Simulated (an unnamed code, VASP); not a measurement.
**Two plane-wave programs on Sn**

```
Sn
1.0
    -1.86623    1.86623    1.95149
     1.86623   -1.86623    1.95149
     1.86623    1.86623   -1.95149
Sn
1
Direct
  0.00000 0.00000 0.00000
```

Change from the starting cell: strain -0.015 along x and y, +0.030 along z, atoms carried along.

Alike in both runs: task single point; functional PBEsol; k mesh 18 × 18 × 18; occupations gaussian, width 0.15 eV; no spin polarisation.

```csv
,VASP,unnamed code
version,VASP 6.6.1,unnamed code
potentials or method,"VASP PAW PBE potentials, release 64 (Sn_d)","scalar-relativistic, plane waves, PAW"
plane-wave cutoff (eV),520,420
valence electrons in the cell,14,14
```

```tsv
	VASP	unnamed code	unnamed code less VASP
gap on the k mesh at the Fermi level (eV)	none	none	-
pressure (GPa)	-1.9	-1.9	0.00
traceless stress, the component that is largest in VASP (GPa)	0.50	0.50	+0.001
```

VASP's potentials were made for PBE, not for PBEsol. A gap of «none» marks a metal or a gap that the smearing closes. With one functional, cell and mesh, what is left measures potentials, basis and numerics.

Time and hardware:

- unnamed code: 15 s of wall time on 1 thread of an Intel Xeon at 2.5 GHz (Skylake/Cascade Lake), started by `dft run input.yaml --threads 1 --pin off --max-ram 2560MiB --backend cpu --events-out ev --progress --plain --runs-dir out`.

Each run was timed once on a host shared with other jobs, which can slow it. A run may also have computed things that aren't shown. The unnamed code was a development build.
